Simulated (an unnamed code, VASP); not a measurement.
One calculation of LiP3, two programs

```
Li P
1.0
     7.93896    0.00000    0.00000
    -3.96948    6.87534    0.00000
     0.00000    0.00000    5.19277
Li P
4 12
Direct
  0.00000 0.00000 0.25000
  0.33333 0.66667 0.25000
  0.00000 0.00000 0.75000
  0.66667 0.33333 0.75000
  0.16795 0.34159 0.96611
  0.65841 0.82637 0.96611
  0.17363 0.83205 0.96611
  0.34159 0.17363 0.03389
  0.83205 0.65841 0.03389
  0.82637 0.16795 0.03389
  0.34159 0.17363 0.46611
  0.83205 0.65841 0.46611
  0.82637 0.16795 0.46611
  0.16795 0.34159 0.53389
  0.65841 0.82637 0.53389
  0.17363 0.83205 0.53389
```

Alike in both runs: functional PBE; k mesh 3 × 3 × 4; occupations gaussian, width 0.1 eV; no spin polarisation.

The unnamed code relaxed the structure, and its values are those at the end. VASP's run is a single point on that final structure, the one shown.

|  | VASP | unnamed code |
| --- | --- | --- |
| version | VASP 6.6.1 | unnamed code |
| potentials or method | VASP PAW PBE potentials, release 64 (Li_sv, P) | scalar-relativistic, plane waves, PAW |
| plane-wave cutoff (eV) | 520 | 420 |
| valence electrons in the cell | 72 | 72 |

The unnamed code gave:

* gap on the k mesh at the Fermi level (eV): none
* rms of the force components (eV/Å): 0.013

Question: What did VASP give for the same quantities?

Answer: gap on the k mesh at the Fermi level (eV): none; rms of the force components (eV/Å): 0.016.

A gap of «none» marks a metal or a gap that the smearing closes. With one functional, cell and mesh, what is left measures potentials, basis and numerics.

Noted on VASP's run: the cutoff is under 1.25 times that of the potentials, so the pressure is a little rough.

Cost of the runs:

|  | unnamed code | VASP |
| --- | --- | --- |
| wall time | 276 s | not given |
| run on | 1 thread | 1 core |
| processor | Intel Xeon at 2.5 GHz (Skylake/Cascade Lake) | virtual AMD Turin |
| launch command | `dft run input.yaml --threads 1 --pin off --max-ram 2560MiB --backend cpu --events-out ev --progress --plain --runs-dir out` | `mpirun -np 1 vasp_std > vasp.out` |

Each time is that of a single run on a shared host, so it is rough. The unnamed code's time covers its whole relaxation, of 21 steps. The unnamed code was a development build. These times show the scale of the cost.
